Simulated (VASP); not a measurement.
Here is a VASP 6.6.1 calculation.

File INCAR:

```
SYSTEM = Sb
ALGO = Normal ; EDIFF = 1E-6
ENCUT = 500 ; GGA = PS
GGA_COMPAT = .FALSE. ; ISIF = 2
ISMEAR = 0 ; LASPH = .TRUE.
LCHARG = .FALSE. ; LREAL = .FALSE.
LWAVE = .FALSE. ; NBANDS = 12
NELM = 120 ; PREC = Accurate
SIGMA = 0.15
```

KPOINTS

```
k-points
0
G
  12 12 12
  0 0 0
```

Contents of POSCAR:

```
Sb
1.0
    2.1506003320      1.2416496806      3.7440000000
   -2.1506003320      1.2416496806      3.7440000000
    0.0000000000     -2.4832993611      3.7440000000
Sb
2
Direct
    0.2013610764      0.3059830262      0.2536720513
    0.7663600000      0.7663600000      0.7663600000
```

Potentials or basis: VASP PAW PBE potentials, release 64 (Sb).

Launch:

```console
$ cat potpaw_PBE.64/Sb/POTCAR > POTCAR
$ mpirun -np 1 vasp_std > vasp.out
```

Problem. Predict the band gap on the k mesh.

Solution. Zero (bands 5 and 6 overlap by 0.62 eV).

Problem. Estimate the largest force.

Solution. 0.135 eV/Å.

Problem. Estimate the pressure.

Solution. -1.0 GPa.

Stress tensor (GPa, compression positive):
```
 0.69 -0.26  1.00
-0.26 -1.00 -0.33
 1.00 -0.33 -2.66
```

Caveat: the cell differs from its parent crystal (atom 1 (Sb) moved by (-0.225, +0.225) A along x and z); the PAW data sets were made with another functional, which shifts forces and pressure a little; spin-orbit coupling is left out, which moves the levels of the heavy elements.

The PBEsol single point behind this (2 atoms in its input) took 13 min of wall time on one MPI rank of virtual AMD Turin. The host was shared, so the time is rough.
